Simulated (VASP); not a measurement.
Write the native input for VASP 6.6.1 that does the following.

```
Task                   : single point
Functional             : LDA
Potentials or basis    : VASP PAW LDA potentials, release 64 (Sn_d)
Cutoff                 : 520 eV
k mesh                 : 16 × 16 × 4
Occupations            : gaussian, width 0.15 eV
Spin                   : no spin polarisation
Dipole correction      : no
Further INCAR settings : ALGO = Fast; EDIFF = 1e-07; NBANDS = 36
```

The structure of Sn lies in POSCAR:

```
Sn
1.0
   -1.7265390000      1.7755470000     -2.3383420000
   -1.7265390000     -1.7755470000      2.3383420000
   -1.1510260000      9.4695840000      6.2355786667
Sn
4
Direct
    0.0000000000     -0.5833333333      0.8750000000
    0.2500000000      0.6666666667      0.1250000000
    0.5000000000      0.2500000000      0.3750000000
    0.7500000000     -0.1666666667      0.6250000000
```

This cell differs from its parent crystal: the part above a cut slid along it.

These files were run (other wordings do the same):

INCAR

```
PREC     = Accurate       # precision mode
ENCUT    = 520            # plane-wave cutoff, eV
EDIFF    = 1E-7           # SCF threshold, eV
ISMEAR   = 0              # smearing method
SIGMA    = 0.15           # smearing width, eV
LREAL    = F              # projectors in reciprocal space
LASPH    = T              # aspherical terms in the spheres
NELM     = 80             # most SCF steps
ALGO     = Fast           # electronic algorithm
ISIF     = 2              # what is computed and relaxed
LWAVE    = F              # write WAVECAR
LCHARG   = F              # write CHGCAR
GGA      = CA             # functional
NBANDS   = 36             # bands
KPAR     = 4
```

KPOINTS

```
Automatic mesh
0
Gamma
  16 16 4
```

Potentials or basis: VASP PAW LDA potentials, release 64 (Sn_d).

The run is started by

```sh
$ cat potpaw_LDA.64/Sn_d/POTCAR > POTCAR
$ mpirun -np 4 vasp_std > vasp.out
```

It gave:

The pressure is -4.7 GPa, the largest force is 0.247 eV/Å and the band gap on the k mesh is zero (bands 28 and 29 overlap by 7.10 eV).

Caveat: the cell differs from its parent crystal (the part above a cut slid along it); the cell stands under tension; spin-orbit coupling is left out, which moves the levels of the heavy elements.

It took 23 min on 4 MPI ranks on Oxide Virtual Turin-like Processor, with other jobs on the host, peak memory 1.3 GiB a rank.
